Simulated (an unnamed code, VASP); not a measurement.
Mo3Se4 in VASP and in the unnamed code

```
Mo Se
1.0
     4.74358    2.73870    3.71739
    -4.74358    2.73870    3.71739
     0.00000   -5.47741    3.71739
Mo Se
6 8
Direct
  0.22271 0.41372 0.54673
  0.54673 0.22271 0.41372
  0.41372 0.54673 0.22271
  0.77729 0.58628 0.45327
  0.45327 0.77729 0.58628
  0.58628 0.45327 0.77729
  0.38020 0.12709 0.74630
  0.74630 0.38020 0.12709
  0.12709 0.74630 0.38020
  0.61980 0.87291 0.25370
  0.25370 0.61980 0.87291
  0.87291 0.25370 0.61980
  0.21463 0.21463 0.21463
  0.78537 0.78537 0.78537
```

Alike in both runs: functional PBEsol; k mesh 4 × 4 × 4; occupations fermi-dirac, width 0.1 eV; no spin polarisation.

The unnamed code relaxed the structure, and its values are those at the end. VASP's run is a single point on that final structure, the one shown.

|  | VASP | unnamed code |
| --- | --- | --- |
| version | VASP 6.6.1 | unnamed code |
| potentials or method | VASP PAW PBE potentials, release 64 (Mo_sv, Se), cutoff 520 eV | PAW plane waves |
| valence electrons in the cell | 132 | 212 |

|  | VASP | unnamed code | unnamed code less VASP |
| --- | --- | --- | --- |
| gap on the k mesh at the Fermi level (eV) | none | none | - |
| pressure (GPa) | 0.3 | 0.0 | -0.34 |
| rms of the force components (eV/Å) | 0.019 | 0.002 | -0.0172 |

VASP's potentials were made for PBE, not for PBEsol, and the unnamed code warns of the same on its side. A gap of «none» marks a metal or a gap that the smearing closes. With one functional, cell and mesh, what is left measures potentials, basis and numerics. VASP's potentials hold 132 valence electrons a cell and the unnamed code's 212, so a difference there can come from the potentials and not from the codes.

Run times:

- unnamed code: 17 s of wall time on 4 threads of an AMD EPYC 9R45 (Zen 5), started by `dft run input.yaml --threads 4 --pin off --max-ram 10240MiB --backend cpu --events-out ev --progress --plain --runs-dir out`.

Each time is that of a single run on a shared host, so it is rough. The unnamed code's time covers its whole relaxation, of 6 steps. The unnamed code was a development build. These times show the scale of the cost.
